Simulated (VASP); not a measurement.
InH2F3, 6 atoms in the cell. The structure is trigonal, space group P-3m1 (No. 164). The conventional cell has a = 4.390 Å, b = 4.390 Å, c = 5.355 Å, α = 90.00°, β = 90.00°, γ = 120.00°. In (site symmetry -3m) has 6 H at 2.92 Å and 12 F at 3.46 Å within 3.8 Å. Within 2.3 Å of H (site symmetry 3m) lie 3 F at 1.77 Å. F (site symmetry 2/m) has 2 H at 1.77 Å and 4 F at 2.20 Å within 2.3 Å. The cell was built from a structure type or drawn by symmetry, and may not be a known phase.

```yaml
Program: VASP 6.6.1
Task: relaxation of cell and atoms
Functional: PBE
Potentials_or_basis: VASP PAW PBE potentials, release 64 (In_d, H, F)
Cutoff: 600 eV
k_mesh: 3 × 3 × 2
Occupations: gaussian, width 0.15 eV
Spin: no spin polarisation
Dipole_correction: no
Further_INCAR_settings: ALGO = Normal; EDIFF = 1e-07; IBRION = 2; EDIFFG = -0.08; NSW = 36; ISIF = 3
```

Potentials or basis: VASP PAW PBE potentials, release 64 (In_d, H, F).

Run with:

```console
$ cat potpaw_PBE.64/In_d/POTCAR potpaw_PBE.64/H/POTCAR potpaw_PBE.64/F/POTCAR > POTCAR
$ mpirun -np 1 vasp_std > vasp.out
```

Hardware: 1 thread of Intel(R) Xeon(R) Platinum 8259CL CPU @ 2.50GHz (Skylake/Cascade Lake), on a shared host.

Question: How long does it take, and how much memory?

Answer: Run time: 8.1 min on 1 thread of Intel(R) Xeon(R) Platinum 8259CL CPU @ 2.50GHz (Skylake/Cascade Lake), with other jobs on the host, peak memory 0.25 GiB. Counts: scf iterations 199, k points 6, ion steps 17.
